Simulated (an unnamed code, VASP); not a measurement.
# Two plane-wave programs on MoS2

```
Mo S
1.0
     3.22746    0.00000    0.00000
    -1.61373    2.79507    0.00000
     0.00000    0.00000    6.31247
Mo S
1 2
Direct
  0.00000 0.00000 0.50000
  0.66667 0.33333 0.74468
  0.33333 0.66667 0.25532
```

Alike in both runs: functional r2SCAN; k mesh 9 × 9 × 4; occupations fermi-dirac, width 0.05 eV; no spin polarisation.

|  | VASP | unnamed code |
| --- | --- | --- |
| version | VASP 6.6.1 | unnamed code |
| potentials or method | VASP PAW PBE potentials, release 64 (Mo_sv, S) | unnamed-code PAW |
| plane-wave cutoff (eV) | 520 | 500 |
| valence electrons in the cell | 26 | 26 |
| task | single point | band structure |

|  | VASP | unnamed code | unnamed code less VASP |
| --- | --- | --- | --- |
| gap on the k mesh at the Fermi level (eV) | none | none | - |
| pressure (GPa) | 0.0 | 0.0 | -0.04 |
| traceless stress, the component that is largest in VASP (GPa) | 0.40 | 0.41 | +0.011 |
| rms of the force components (eV/Å) | 0.041 | 0.038 | -0.0028 |

VASP's potentials were made for PBE, not for r2SCAN. Atom by atom the forces differ by 0.003 eV/Å (rms over components). A gap of «none» marks a metal or a gap that the smearing closes.

Run times:

|  | VASP | unnamed code |
| --- | --- | --- |
| wall time | not given | 2.9 s |
| run on | 1 core | 2 threads |
| processor | Intel Xeon 6975P-C (Granite Rapids) | Intel Xeon 6975P-C (Granite Rapids) |
| launch command | `mpirun -np 1 vasp_std > vasp.out` | `dft run input.yaml --threads 2 --pin off --max-ram 5632MiB --backend cpu --events-out ev --progress --plain --runs-dir out` |

Each run was timed once on a host shared with other jobs, which can slow it. A run may also have computed things that aren't shown. The unnamed code was a development build. These times show the scale of the cost.
